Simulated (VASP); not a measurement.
# MgO2 (R-3m) in VASP: further runs

Runs on MgO2. Level: r2SCAN. Tasks: single point.

Everything below comes from runs of VASP 6.6.1. Logs are shortened: lines on timing, memory, paths and dates and some standing lists are left out, and cuts for length are marked.

### 1 The cell of the first run

The structure is trigonal, space group R-3m (No. 166). The conventional cell has a = 3.157 Å, b = 3.157 Å, c = 10.386 Å, α = 90.00°, β = 90.00°, γ = 120.00°. Mg (site symmetry -3m) has 6 O at 2.08 Å within 2.7 Å. O (site symmetry 3m) has 1 O at 1.47 Å and 3 Mg at 2.08 Å within 2.1 Å.

### 2 Single point, r2SCAN

POSCAR

```
MgO2
1.0
    1.5784800837      0.9113359012      3.4619470643
   -1.5784800837      0.9113359012      3.4619470643
    0.0000000000     -1.8226718024      3.4619470643
Mg O
1 2
Direct
    0.0000000000      0.0000000000      0.0000000000
    0.4291204725      0.4291204725      0.4291204725
    0.5708795275      0.5708795275      0.5708795275
```

INCAR.step1

```
ALGO = Normal
EDIFF = 1E-5
ENCUT = 660
GGA = PE
GGA_COMPAT = F
ISMEAR = 0
LASPH = T
LCHARG = F
LREAL = F
LWAVE = T
NBANDS = 14
NELM = 120
PREC = Accurate
SIGMA = 0.05
```

INCAR.step2

```
ALGO = Normal
EDIFF = 1E-6
ENCUT = 660
GGA_COMPAT = F
ISIF = 2
ISMEAR = 0
ISTART = 1
LASPH = T
LCHARG = T
LELF = T
LMIXTAU = T
LREAL = F
LVHAR = T
LWAVE = F
METAGGA = R2SCAN
NBANDS = 14
NELM = 120
PREC = Accurate
SIGMA = 0.05
```

KPOINTS

```
k-points
0
Gamma
  12 12 12
```

Potentials or basis: VASP PAW PBE potentials, release 64 (Mg, O).

Launch:

```
> cat potpaw_PBE.64/Mg/POTCAR potpaw_PBE.64/O/POTCAR > POTCAR
> cp INCAR.step1 INCAR
> mpirun -np 1 vasp_std > vasp.out
> cp INCAR.step2 INCAR
> mpirun -np 1 vasp_std > vasp.out
```

OUTCAR:

```text
EDIFF = 1E-6
   ENCUT = 660
   ISIF = 2
   ISMEAR = 0
   ISTART = 1
   LASPH = T
   LREAL = F
   METAGGA = R2SCAN
   NELM = 120
   PREC = Accurate

 ion  position               nearest neighbor table
   1  0.000  0.000  0.000-   3 2.08   2 2.08   3 2.08   3 2.08   2 2.08   2 2.08
   2  0.429  0.429  0.429-   3 1.47   1 2.08   1 2.08   1 2.08
   3  0.571  0.571  0.571-   2 1.47   1 2.08   1 2.08   1 2.08

  LATTYP: Found a trigonal (rhomboedric) cell.
 ALAT       =     3.9124429677
 COS(alpha) =     0.6744541457

  Lattice vectors:

 A1 = (   1.5784800837,   0.9113359012,   3.4619470643)
 A2 = (  -1.5784800837,   0.9113359012,   3.4619470643)
 A3 = (   0.0000000000,  -1.8226718024,   3.4619470643)

Analysis of symmetry for initial positions (statically):
=====================================================================
 Subroutine PRICEL returns:
 Original cell was already a primitive cell.

 Routine SETGRP: Setting up the symmetry group for a
 trigonal (rhombohedral) supercell.

 Subroutine GETGRP returns: Found 12 space group operations
 (whereof 12 operations were pure point group operations)
 out of a pool of 12 trial point group operations.

The static configuration has the point symmetry D_3d.

Analysis of symmetry for dynamics (positions and initial velocities):
=====================================================================
 Subroutine PRICEL returns:
 Original cell was already a primitive cell.

 Routine SETGRP: Setting up the symmetry group for a
 trigonal (rhombohedral) supercell.

 Subroutine GETGRP returns: Found 12 space group operations
 (whereof 12 operations were pure point group operations)
 out of a pool of 12 trial point group operations.

The dynamic configuration has the point symmetry D_3d.

 Subroutine INISYM returns: Found 12 space group operations
 (whereof 12 operations are pure point group operations),
 and found     1 'primitive' translations

----------------------------------------------------------------------------------------

                                     Primitive cell

  volume of cell :      29.8806

  direct lattice vectors                    reciprocal lattice vectors
     1.578480084  0.911335901  3.461947064     0.316760411  0.182881709  0.096284931
    -1.578480084  0.911335901  3.461947064    -0.316760411  0.182881709  0.096284931
     0.000000000 -1.822671802  3.461947064     0.000000000 -0.365763417  0.096284931

  length of vectors
     3.912442968  3.912442968  3.912442968     0.378224358  0.378224358  0.378224358

  position of ions in fractional coordinates (direct lattice)
     0.000000000  0.000000000  0.000000000
     0.429120473  0.429120473  0.429120473
     0.570879527  0.570879527  0.570879527

  ion indices of the primitive-cell ions
   primitive index   ion index
                 1           1
                 2           2
                 3           3

----------------------------------------------------------------------------------------

 KPOINTS: k-points

Automatic generation of k-mesh.
 Grid dimensions read from file:
 generate k-points for:   12   12   12

 Generating k-lattice:

  Cartesian coordinates                     Fractional coordinates (reciprocal lattice)
     0.026396701  0.015240142  0.008023744     0.083333333 -0.000000000  0.000000000
    -0.026396701  0.015240142  0.008023744    -0.000000000  0.083333333  0.000000000
     0.000000000 -0.030480285  0.008023744     0.000000000  0.000000000  0.083333333

  Length of vectors
     0.031518697  0.031518697  0.031518697

  Shift w.r.t. Gamma in fractional coordinates (k-lattice)
     0.000000000  0.000000000  0.000000000

 Subroutine IBZKPT returns following result:
 ===========================================

 Found    189 irreducible k-points:

 Following reciprocal coordinates:
            Coordinates               Weight
  0.000000  0.000000  0.000000      1.000000
  0.083333 -0.000000 -0.000000      6.000000
  0.166667  0.000000  0.000000      6.000000
  0.250000  0.000000  0.000000      6.000000
  0.333333 -0.000000  0.000000      6.000000
  0.416667  0.000000 -0.000000      6.000000
[... 16 lines left out ...]
  0.500000  0.166667 -0.000000     12.000000
 -0.416667  0.166667  0.000000     12.000000
 [... further k-points ...]
   k-points           NKPTS =    189   k-points in BZ     NKDIM =    189   number of bands    NBANDS=     14
   number of dos      NEDOS =    301   number of ions     NIONS =      3
   total plane-waves  NPLWV =  46656
   dimension x,y,z NGX =    36 NGY =   36 NGZ =   36
   dimension x,y,z NGXF=    72 NGYF=   72 NGZF=   72
   ions per type =               1   2
   NGX,Y,Z   is equivalent  to a cutoff of  15.30, 15.30, 15.30 a.u.
   NGXF,Y,Z  is equivalent  to a cutoff of  30.59, 30.59, 30.59 a.u.
 SYSTEM =  unknown system
   PREC   = accura    normal or accurate (medium, high low for compatibility)
   ISTART =      1    job   : 0-new  1-cont  2-samecut
   ICHARG =      0    charge: 1-file 2-atom 10-const
   ISPIN  =      1    spin polarized calculation?
   LNONCOLLINEAR =      F non collinear calculations
   LSORBIT =      F    spin-orbit coupling
   LASPH  =      T    aspherical Exc in radial PAW
   ENCUT  =  660.0 eV  48.51 Ry    6.96 a.u.   8.20  8.20  8.20*2*pi/ulx,y,z
   NELM   =    120;   NELMIN=  2; NELMDL=  0     # of ELM steps
   EDIFF  = 0.1E-05   stopping-criterion for ELM
   LREAL  =      F    real-space projection
   EDIFFG = 0.1E-04   stopping-criterion for IOM
   NSW    =      0    number of steps for IOM
   IBRION =     -1    ionic relax: 0-MD 1-quasi-New 2-CG
   NFREE  =      0    steps in history (QN), initial steepest desc. (CG)
   ISIF   =      2    stress and relaxation
   ISYM   =      2    0-nonsym 1-usesym 2-fastsym
   POTIM  = 0.5000    time-step for ionic-motion
   TEBEG  =    0.0;   TEEND  =   0.0 temperature during run
   PSTRESS=    0.0 pullay stress
   NELECT =      14.0000    total number of electrons
   NUPDOWN=      -1.0000    fix difference up-down
   EMIN   =  10.00;   EMAX   =-10.00  energy-range for DOS
   EFERMI =   0.00;   METHOD = LEGACY
   ISMEAR =     0;   SIGMA  =   0.05  broadening in eV -4-tet -1-fermi 0-gaus
   EFERMI_NEDOS =   21; number of points for ismear=-14 and -15
   IALGO  =     38    algorithm
   IMIX   =      4    mixing-type and parameters
[... 7 lines left out ...]
   LHFCALC =     F    Hartree Fock is set to
   AEXX    =    0.0000 exact exchange contribution
   IVDW    =     0    specifies the selected vdW correction
   LEPSILON=     F    determine dielectric tensor
   LRPA    =     F    only Hartree local field effects (RPA)
 non-spin polarized calculation
 Gauss-broadening in eV      SIGMA  =   0.05
  energy-cutoff  :      660.00
  volume of cell :       29.88
 maximum number of plane-waves:      1185
 NGX is ok and might be reduce to    36

 number of electron      13.9999999 magnetization

 Free energy of the ion-electron system (eV)
  ---------------------------------------------------
  ext. energy  EPLUGINS =         0.00000000
  ---------------------------------------------------
  free energy    TOTEN  =       -21.58353193 eV

  energy without entropy =      -21.58353193  energy(sigma->0) =      -21.58353193

 E-fermi :   2.7887     XC(G=0): -10.9653

 val. band max:        2.5937264498   @ k =   0.5000   0.5000   0.5000
 cond. band min:       5.7223421110   @ k =   0.5000   0.5000   0.5000
 fundamental gap:      3.1286156612
 Fermi energy:         2.7887179278

 k-point     1 :       0.0000    0.0000    0.0000
  band No.  band energies     occupation
      1     -20.0667      2.00000
      2     -12.8729      2.00000
      3      -5.2736      2.00000
      4      -0.9884      2.00000
      5      -0.9884      2.00000
      6       1.7299      2.00000
      7       1.7299      2.00000
      8       8.0984      0.00000
      9       8.4126      0.00000
     10      16.0401      0.00000
     11      18.0141      0.00000
     12      18.6353      0.00000
     13      18.6353      0.00000
     14      20.8427      0.00000

 k-point     2 :       0.0833   -0.0000   -0.0000
  band No.  band energies     occupation
      1     -20.0333      2.00000
      2     -12.8931      2.00000
      3      -5.2210      2.00000
      4      -1.1903      2.00000
      5      -1.0145      2.00000
      6       1.6773      2.00000
      7       1.6985      2.00000
      8       8.2093      0.00000
      9       8.5799      0.00000
     10      16.0700      0.00000
     11      17.8682      0.00000
     12      18.1259      0.00000
     13      18.8444      0.00000
     14      20.4970      0.00000

 k-point     3 :       0.1667    0.0000    0.0000
  band No.  band energies     occupation
      1     -19.9406      2.00000
      2     -12.9484      2.00000
      3      -5.0761      2.00000
      4      -1.7089      2.00000
      5      -1.0852      2.00000
      6       1.5557      2.00000
      7       1.6135      2.00000
      8       8.2274      0.00000
      9       9.2684      0.00000
     10      16.1141      0.00000
     11      16.6665      0.00000
     12      18.3823      0.00000
     13      19.4551      0.00000
     14      19.7401      0.00000

 k-point     4 :       0.2500    0.0000    0.0000
  band No.  band energies     occupation
      1     -19.8099      2.00000
      2     -13.0245      2.00000
      3      -4.8713      2.00000
      4      -2.3658      2.00000
      5      -1.1791      2.00000
      6       1.4404      2.00000
      7       1.4994      2.00000
      8       8.1168      0.00000
      9      10.2525      0.00000
     10      15.4709      0.00000
     11      16.3749      0.00000
     12      18.4594      0.00000
     13      19.1628      0.00000
     14      20.4029      0.00000

 k-point     5 :       0.3333   -0.0000    0.0000
  band No.  band energies     occupation
      1     -19.6743      2.00000
      2     -13.1017      2.00000
      3      -4.6389      2.00000
      4      -3.0061      2.00000
      5      -1.2703      2.00000
      6       1.3827      2.00000
      7       1.3877      2.00000
      8       7.9294      0.00000
      9      11.2396      0.00000
     10      14.7333      0.00000
     11      16.4651      0.00000
[... 276 lines left out ...]
 k-point    22 :       0.4167    0.1667    0.0000
  band No.  band energies     occupation
      1     -19.5790      2.00000
      2     -13.3000      2.00000
      3      -4.1997      2.00000
      4      -3.1076      2.00000
      5      -1.6175      2.00000
      6       1.0012      2.00000
      7       1.7765      2.00000
      8       7.5800      0.00000
      9      12.0941      0.00000
     10      14.1787      0.00000
     11      15.9968      0.00000
     12      18.4475      0.00000
     13      19.4133      0.00000
     14      21.2045      0.00000

 k-point    23 :       0.5000    0.1667   -0.0000
  band No.  band energies     occupation
      1     -19.5056      2.00000
      2     -13.2895      2.00000
      3      -4.0709      2.00000
      4      -3.4859      2.00000
      5      -1.7180      2.00000
      6       1.0086      2.00000
      7       1.5778      2.00000
      8       7.5549      0.00000
      9      12.9080      0.00000
     10      13.8880      0.00000
     11      16.3124      0.00000
     12      18.4586      0.00000
     13      18.8537      0.00000
     14      21.4351      0.00000

 k-point    24 :      -0.4167    0.1667    0.0000
  band No.  band energies     occupation
      1     -19.4936      2.00000
      2     -13.2321      2.00000
      3      -4.2680      2.00000
      4      -3.3948      2.00000
      5      -1.7730      2.00000
      6       1.0746      2.00000
      7       1.3544      2.00000
      8       7.6501      0.00000
      9      12.9581      0.00000
     10      14.1197      0.00000
     11      16.6201      0.00000
     12      18.3291      0.00000
     13      18.6435      0.00000
     14      21.4463      0.00000

 [... further k-points ...]

------------------------ aborting loop because EDIFF is reached ----------------------------------------

  FORCE on cell =-STRESS in cart. coord.  units (eV):
  Direction    XX          YY          ZZ          XY          YZ          ZX
  --------------------------------------------------------------------------------------
  -------------------------------------------------------------------------------------
  Total       -0.2581162     -0.2581162      0.1916470      0.0000000     -0.0000000      0.0000000
  in kB      -13.8400149    -13.8400149     10.2759825      0.0000000     -0.0000000      0.0000000
  external PRESSURE =      -5.8013491 kB  Pullay stress =       0.0000000 kB

 VOLUME and BASIS-vectors are now :
 -----------------------------------------------------------------------------
  energy-cutoff  :      660.00
  volume of cell :       29.88
      direct lattice vectors                 reciprocal lattice vectors
     1.578480084  0.911335901  3.461947064     0.316760411  0.182881709  0.096284931
    -1.578480084  0.911335901  3.461947064    -0.316760411  0.182881709  0.096284931
     0.000000000 -1.822671802  3.461947064     0.000000000 -0.365763417  0.096284931

 POSITION                                       TOTAL-FORCE (eV/Angst)
 -----------------------------------------------------------------------------------
      0.00000      0.00000      0.00000         0.000000      0.000000     -0.000000
      0.00000      0.00000      4.45678         0.000000     -0.000000     -0.268283
      0.00000      0.00000      5.92906         0.000000      0.000000      0.268283
 -----------------------------------------------------------------------------------
    total drift:                                0.000000     -0.000000      0.000000

  FREE ENERGIE OF THE ION-ELECTRON SYSTEM (eV)
  ---------------------------------------------------
  free  energy   TOTEN  =       -21.5835319328 eV

  energy  without entropy=      -21.5835319328  energy(sigma->0) =      -21.58353193
```

Run time: 8.1 min. Hardware: 1 thread of Intel Xeon 8259CL, shared host; peak memory 0.29 GiB.

What came out:

```
Free energy            : -21.5835 eV
Pressure               : -0.6 GPa
Largest force          : 0.268 eV/Å
Band gap on the k mesh : 3.13 eV
```

Forces on the atoms (eV/Å):
```
Mg   0.000  0.000  0.000
O    0.000  0.000 -0.268
O    0.000  0.000  0.268
```

Stress tensor (GPa, compression positive):
```
-1.38  0.00  0.00
 0.00 -1.38  0.00
 0.00  0.00  1.03
```

Levels at points of the mesh, in eV from the valence-band top:
```tsv
k point	band 5	band 6	band 7	band 8	band 9	band 10
(0.00, 0.00, 0.00)	-3.58	-0.86	-0.86	5.50	5.82	13.45
(0.50, 0.00, 0.00)	-3.95	-1.32	-1.21	5.08	9.61	11.60
(0.50, 0.50, 0.00)	-4.63	-2.22	-0.17	4.39	8.75	12.24
(0.50, 0.50, 0.50)	-4.13	0.00	0.00	3.13	5.78	10.83
```

Caveat: the PAW data sets were made with another functional, which shifts forces and pressure a little. A k mesh can miss the band edges.

### 3 Single point, r2SCAN (9.06 Å³/atom)

This run uses another cell than the first one, of 9.06 Å³/atom.

POSCAR

```
MgO2
1.0
    1.5195806840      0.8773303169      3.3993235253
   -1.5195806840      0.8773303169      3.3993235253
    0.0000000000     -1.7546606339      3.3993235253
Mg O
1 2
Direct
    0.0000000000      0.0000000000      0.0000000000
    0.4292068049      0.4292068049      0.4292068049
    0.5707931951      0.5707931951      0.5707931951
```

INCAR.step1

```
  PREC = Accurate
  ENCUT = 920
  ISMEAR = 0
  SIGMA = 0.02
  LREAL = F
  LASPH = T
  NELM = 120
  NBANDS = 18
  GGA = PE
  ALGO = Normal
  EDIFF = 1E-5
  LWAVE = T
  LCHARG = F
  GGA_COMPAT = F
```

INCAR.step2

```
  PREC = Accurate
  ENCUT = 920
  EDIFF = 1E-6
  ISMEAR = 0
  SIGMA = 0.02
  LREAL = F
  LASPH = T
  NELM = 120
  ALGO = Normal
  ISIF = 2
  LWAVE = F
  LCHARG = F
  METAGGA = R2SCAN
  LMIXTAU = T
  NBANDS = 18
  ISTART = 1
  GGA_COMPAT = F
```

KPOINTS

```
regular mesh
0
Gamma
  12 12 12
```

Potentials or basis: VASP PAW PBE potentials, release 64 (Mg_sv, O).

Launch:

```
> cat potpaw_PBE.64/Mg_sv/POTCAR potpaw_PBE.64/O/POTCAR > POTCAR
> cp INCAR.step1 INCAR
> mpirun -np 1 vasp_std > vasp.out
> cp INCAR.step2 INCAR
> mpirun -np 1 vasp_std > vasp.out
```

Run time: 18 min. Hardware: 1 thread of Intel Xeon Platinum 8375C at 2.90GHz (Ice Lake), shared host; peak memory 0.38 GiB.

Results (log left out):

| Item | Value |
| --- | --- |
| Free energy | -21.4406 eV |
| Pressure | 16.5 GPa |
| Largest force | 0.224 eV/Å |
| Band gap on the k mesh | 3.45 eV |

Forces on the atoms (eV/Å):
```
Mg   0.000  0.000  0.000
O    0.000  0.000 -0.224
O    0.000  0.000  0.224
```

Stress tensor (GPa, compression positive):
```
15.75  0.00  0.00
 0.00 15.75  0.00
 0.00  0.00 17.93
```

Levels at points of the mesh, in eV from the valence-band top:
```
           k point  band 9  band 10  band 11  band 12  band 13  band 14
(0.00, 0.00, 0.00)   -3.81    -0.98    -0.98     6.11     6.12    14.25
(0.50, 0.00, 0.00)   -4.28    -1.43    -1.42     5.34    10.15    12.71
(0.50, 0.50, 0.00)   -4.95    -2.48    -0.26     4.69     9.11    13.15
(0.50, 0.50, 0.50)   -4.42     0.00     0.00     3.45     6.11    11.84
```

Caveat: the cell stands under pressure; the PAW data sets were made with another functional, which shifts forces and pressure a little. A k mesh can miss the band edges.

### 4 Single point, r2SCAN

POSCAR

```
MgO2
1.0
    1.5784800837      0.9113359012      3.4619470641
   -1.5784800837      0.9113359012      3.4619470641
    0.0000000000     -1.8226718024      3.4619470641
Mg O
1 2
Direct
    0.0000000000      0.0000000000      0.0000000000
    0.4291204725      0.4291204725      0.4291204725
    0.5708795275      0.5708795275      0.5708795275
```

INCAR.step1

```
SYSTEM = MgO2
PREC = Accurate
ENCUT = 920
ISMEAR = 0
SIGMA = 0.02
LREAL = .FALSE.
LASPH = .TRUE.
NELM = 120
NBANDS = 18
GGA = PE
ALGO = Normal
EDIFF = 1E-5
LWAVE = .TRUE.
LCHARG = .FALSE.
GGA_COMPAT = .FALSE.
```

INCAR.step2

```
SYSTEM = MgO2
PREC = Accurate
ENCUT = 920
EDIFF = 1E-6
ISMEAR = 0
SIGMA = 0.02
LREAL = .FALSE.
LASPH = .TRUE.
NELM = 120
ALGO = Normal
ISIF = 2
LWAVE = .FALSE.
LCHARG = .FALSE.
METAGGA = R2SCAN
LMIXTAU = .TRUE.
NBANDS = 18
ISTART = 1
GGA_COMPAT = .FALSE.
```

KPOINTS

```
Automatic mesh
0
G
  12 12 12
  0 0 0
```

Launch:

```
> cat potpaw_PBE.64/Mg_sv/POTCAR potpaw_PBE.64/O/POTCAR > POTCAR
> cp INCAR.step1 INCAR
> mpirun -np 1 vasp_std > vasp.out
> cp INCAR.step2 INCAR
> mpirun -np 1 vasp_std > vasp.out
```

Wall time 17 min (1 thread of Intel Xeon Platinum 8259CL at 2.50GHz (Skylake/Cascade Lake), shared host); peak memory 0.4 GiB.

The run converged. Its results:

| Quantity | Value |
| --- | --- |
| Free energy | -21.5755 eV |
| Pressure | 0.9 GPa |
| Largest force | 0.205 eV/Å |
| Band gap on the k mesh | 3.14 eV |

Forces on the atoms (eV/Å):
```
Mg   0.000  0.000  0.000
O    0.000  0.000 -0.205
O    0.000  0.000  0.205
```

Stress tensor (GPa, compression positive):
```
0.30 0.00 0.00
0.00 0.30 0.00
0.00 0.00 2.05
```

Levels at points of the mesh, in eV from the valence-band top:
```
           k point  band 9  band 10  band 11  band 12  band 13  band 14
(0.00, 0.00, 0.00)   -3.58    -0.87    -0.87     5.52     5.81    13.49
(0.50, 0.00, 0.00)   -3.96    -1.31    -1.20     5.08     9.63    11.64
(0.50, 0.50, 0.00)   -4.63    -2.22    -0.17     4.40     8.78    12.25
(0.50, 0.50, 0.50)   -4.14     0.00     0.00     3.14     5.80    10.88
```

Caveat: the PAW data sets were made with another functional, which shifts forces and pressure a little. A k mesh can miss the band edges.

### 5 The runs side by side

```csv
potentials or basis,cell,cutoff (eV),smearing,gap on the mesh (eV),pressure (GPa),largest force (eV/Å)
"VASP PAW PBE potentials, release 64 (Mg, O)","a = 3.912 Å, angles 47.6°, 3 atoms, atomic positions A",660,gaussian 0.05 eV,3.13,-0.6,0.27
"VASP PAW PBE potentials, release 64 (Mg_sv, O)","a = 3.825 Å, angles 46.8°, 3 atoms, atomic positions B",920,gaussian 0.02 eV,3.45,16.5,0.22
"VASP PAW PBE potentials, release 64 (Mg_sv, O)","a = 3.912 Å, angles 47.6°, 3 atoms, atomic positions A",920,gaussian 0.02 eV,3.14,0.9,0.21
```

Alike in all rows: task single point; level r2SCAN; no spin polarisation; k mesh 12 × 12 × 12.

Caveats: the PAW data sets were made with another functional, which shifts forces and pressure a little; the cell stands under pressure (at least some runs).

Absolute energies hang on the potentials; compare differences alone.
